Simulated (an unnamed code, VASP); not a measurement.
## Pt in VASP and in the unnamed code

INCAR

```
SYSTEM = Pt
  ALGO = Normal
  EDIFF = 1E-6
  ENCUT = 520
  ISIF = 2
  ISMEAR = 1
  LASPH = .TRUE.
  LCHARG = .TRUE.
  LELF = .TRUE.
  LREAL = .FALSE.
  LVHAR = .TRUE.
  LWAVE = .FALSE.
  NBANDS = 11
  NELM = 100
  PREC = Accurate
  SIGMA = 0.03
```

The input KPOINTS:

```
k-points
0
G
  14 14 14
  0 0 0
```

File POSCAR:

```
Pt
1.0
    0.0000000000      1.9474302061      1.9474302061
    1.9474302061      0.0000000000      1.9474302061
    1.9474302061      1.9474302061      0.0000000000
Pt
1
Direct
    0.0000000000      0.0000000000      0.0000000000
```

Input for the unnamed code:

```yaml
crystal:
  lattice:
    - [0.0, 1.9474302061, 1.9474302061]
    - [1.9474302061, 0.0, 1.9474302061]
    - [1.9474302061, 1.9474302061, 0.0]
  atoms:
    - { symbol: Pt, position: [0.0, 0.0, 0.0] }
hamiltonian:
  xc: lda
  pseudopotentials:
    kind: paw
    paw:
      Pt: "pseudopotentials/Pt.paw"
basis:
  ecutwfc: 420
  fft_grid_basis: typed
kpoints:
  mp_grid: { grid: [14, 14, 14], shift: [0, 0, 0] }
magnetization:
  spin_polarized: false
scf:
  occupations: { method: methfessel_paxton, width: 0.03 }
  lower_state_search: "off"
output:
  stress: true
  write_density: true
  write_potential: true
  elf: true
  volumetric_format: npy
```

Alike in both runs: task single point; functional LDA; k mesh 14 × 14 × 14; occupations methfessel-paxton of order 1, width 0.03 eV; no spin polarisation.

|  | VASP | unnamed code |
| --- | --- | --- |
| version | VASP 6.6.1 | unnamed code |
| potentials or method | VASP PAW LDA potentials, release 64 (Pt), cutoff 520 eV | plane waves (420 eV) with PAW, scalar-relativistic |
| valence electrons in the cell | 10 | 18 |

VASP gave:

| Property | Result |
| --- | --- |
| pressure (GPa) | 0.3 |

**Question.** Which values does the unnamed code return?

**Answer.** Pressure (GPa): -0.5.

LDA's correlation is that of Perdew and Zunger in VASP and of Perdew and Wang (1992) in the unnamed code. VASP's potentials hold 10 valence electrons a cell and the unnamed code's 18, so a difference there can come from the potentials and not from the codes.

Neither program's run includes spin-orbit coupling.

Time and hardware:

- unnamed code: 0.87 s of wall time on 2 threads of an Arm Neoverse V2, started by `dft run input.yaml --threads 2 --pin off --max-ram 5120MiB --backend cpu --events-out ev --progress --plain --runs-dir out`.

Each run was timed once on a host shared with other jobs, which can slow it. A time includes anything else that the run computed. The unnamed code was a development build.
